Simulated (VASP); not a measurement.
A run of VASP 6.6.1:

The input INCAR:

```
SYSTEM = Si
ALGO     = Normal         ! electronic algorithm
EDIFF    = 1E-6           ! SCF threshold, eV
ENCUT    = 500            ! plane-wave cutoff, eV
GGA      = CA             ! functional
GGA_COMPAT= .False.      
ISIF     = 2              ! what is computed and relaxed
ISMEAR   = 0              ! smearing method
LASPH    = .True.         ! aspherical terms in the spheres
LCHARG   = .True.         ! write CHGCAR
LELF     = .True.         ! ELF
LREAL    = .False.        ! projectors in reciprocal space
LVHAR    = .True.       
LWAVE    = .False.        ! write WAVECAR
NBANDS   = 11             ! bands
NELM     = 120            ! most SCF steps
PREC     = Accurate       ! precision mode
SIGMA    = 0.01           ! smearing width, eV
```

File KPOINTS:

```
k-points
0
Gamma
  12 12 12
  0 0 0
```

The input POSCAR:

```
Si
1.0
    0.0000000000      2.5943464380      2.5943464380
    2.5943464380      0.0000000000      2.5943464380
    2.5943464380      2.5943464380      0.0000000000
Si
2
Direct
    0.5000000000      0.5000000000      0.5000000000
    0.7500000000      0.7500000000      0.7500000000
```

Potentials or basis: VASP PAW LDA potentials, release 64 (Si).

Launch:

```console
$ cat potpaw_LDA.64/Si/POTCAR > POTCAR
$ mpirun -np 1 vasp_std > vasp.out
```

Hardware: 1 thread of Intel Xeon 8481C, on a shared host.

Task: How long does it take, and how much memory?

Result: It took 24 s on 1 thread of Intel Xeon 8481C, with other jobs on the host, peak memory 0.14 GiB. Counts: scf iterations 11, k points 72.
